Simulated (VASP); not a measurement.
**ZrTaN: single point with PBE**

ZrTaN:

```
CELL_PARAMETERS angstrom
3.32988 0.00000 0.00000
0.00000 3.32988 0.00000
0.00000 0.00000 7.90412
ATOMIC_POSITIONS crystal
Zr 0.00000 0.50000 0.63968
Zr 0.50000 0.00000 0.36032
Ta 0.50000 0.00000 0.90860
Ta 0.00000 0.50000 0.09140
N 0.00000 0.50000 0.35843
N 0.50000 0.00000 0.64157
```

The cell was generated, and may not be a known phase.

- Program: VASP 6.6.1
- Task: single point
- Functional: PBE
- Potentials or basis: VASP PAW PBE potentials, release 64 (Zr_sv, Ta_pv, N)
- Cutoff: 600 eV
- k mesh: 6 × 6 × 2
- Occupations: gaussian, width 0.1 eV
- Spin: collinear spin
- Starting moments: [0.0, 0.0, 1.0, 1.0, 0.0, 0.0] μB

| Item | Value |
| --- | --- |
| Pressure | 0.0 GPa |
| Largest force | 0.024 eV/Å |
| Band gap on the k mesh | zero (filled and empty bands overlap) |
| Net moment | 0.00 μB per cell |
| Valence electrons inside the program's atomic spheres | Zr 9.81; Ta 8.95; N 3.70 |

Forces on the atoms (eV/Å):
```
Zr   0.000  0.000 -0.001
Zr   0.000  0.000  0.001
Ta   0.000  0.000  0.024
Ta   0.000  0.000 -0.024
N    0.000  0.000  0.000
N    0.000  0.000  0.000
```

Levels at points of the mesh, in eV from the Fermi level:
Spin up:
```csv
k point,band 24,band 25,band 26,band 27,band 28,band 29,band 30,band 31,band 32,band 33
"(0.00, 0.00, 0.00)",-3.27,-3.27,-2.00,-1.27,0.05,0.05,0.82,1.98,2.14,2.23
"(0.50, 0.00, 0.00)",-3.15,-1.11,-1.11,-0.52,-0.52,1.09,1.09,2.25,2.25,2.92
"(0.50, 0.50, 0.00)",-2.71,-2.52,-2.52,-0.31,-0.31,0.42,0.42,3.25,3.25,4.37
"(0.00, 0.00, 0.50)",-3.31,-3.21,-2.72,-0.44,0.15,0.15,0.91,1.34,1.34,1.78
"(0.50, 0.00, 0.50)",-3.22,-0.75,-0.75,-0.74,-0.74,2.07,2.07,2.82,2.82,2.96
"(0.50, 0.50, 0.50)",-2.57,-1.94,-1.94,-0.67,-0.67,1.29,1.29,3.48,3.48,3.69
```
Spin down:
```csv
k point,band 25,band 26,band 27,band 28,band 29,band 30,band 31,band 32
"(0.00, 0.00, 0.00)",-3.27,-2.00,-1.27,0.05,0.05,0.82,1.98,2.14
"(0.50, 0.00, 0.00)",-1.11,-1.11,-0.52,-0.52,1.09,1.09,2.25,2.25
"(0.50, 0.50, 0.00)",-2.52,-2.52,-0.31,-0.31,0.42,0.42,3.25,3.25
"(0.00, 0.00, 0.50)",-3.21,-2.72,-0.43,0.16,0.16,0.91,1.34,1.34
"(0.50, 0.00, 0.50)",-0.75,-0.75,-0.74,-0.74,2.07,2.07,2.82,2.82
"(0.50, 0.50, 0.50)",-1.94,-1.94,-0.67,-0.67,1.29,1.29,3.48,3.48
```

It took 4.1 min on 1 thread of AMD EPYC 9755 128-Core Processor, on a shared host, peak memory 0.3 GiB.

Caveat: the k points lie up to 0.40 Å⁻¹ apart, too coarse for converged energies and pressures of a metal; spin-orbit coupling is left out, which moves the levels of the heavy elements.
